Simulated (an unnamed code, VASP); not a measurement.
**One calculation of PbF2, two programs**

```
Pb F
1.0
     0.00000    2.92530    2.92530
     2.96985   -0.04455    2.96985
     2.96985    2.96985   -0.04455
Pb F
1 2
Direct
  0.00000 0.00000 0.00000
  0.25000 0.25000 0.25000
  0.75000 0.75000 0.75000
```

Change from the starting cell: strain -0.0300 x Voigt [0, 0, 0, 1, 0, 0], atoms carried along.

Alike in both runs: task single point; functional r2SCAN; k mesh 8 × 8 × 8; occupations gaussian, width 0.05 eV; no spin polarisation.

|  | VASP | unnamed code |
| --- | --- | --- |
| version | VASP 6.6.1 | unnamed code |
| potentials or method | VASP PAW PBE potentials, release 64 (Pb_d, F) | scalar-relativistic, plane waves, PAW |
| plane-wave cutoff (eV) | 520 | 500 |
| valence electrons in the cell | 28 | 28 |

The unnamed code gave:

- gap on the k mesh at the Fermi level (eV): 4.93
- least direct gap on the mesh (eV): 5.07
- pressure (GPa): -0.6
- traceless stress, the component that is largest in VASP (GPa): 0.97
- rms of the force components (eV/Å): 0.036

Q: Estimate VASP's values.

A: gap on the k mesh at the Fermi level (eV): 4.93; least direct gap on the mesh (eV): 5.07; pressure (GPa): -0.7; traceless stress, the component that is largest in VASP (GPa): 1.00; rms of the force components (eV/Å): 0.038.

VASP's potentials were made for PBE, not for r2SCAN. Atom by atom the forces differ by 0.002 eV/Å (rms over components). With one functional, cell and mesh, what is left measures potentials, basis and numerics.

Neither program's run includes spin-orbit coupling.

Time and hardware:

- unnamed code: 7.8 s of wall time on 1 thread of a virtual AMD Turin (Zen 5), started by `dft run input.yaml --threads 1 --pin off --max-ram 2560MiB --backend cpu --events-out ev --progress --plain --runs-dir out`.

Each time is that of a single run on a host shared with other jobs, which can slow it. A time includes anything else that the run computed. The unnamed code was a development build. These times show the scale of the cost.
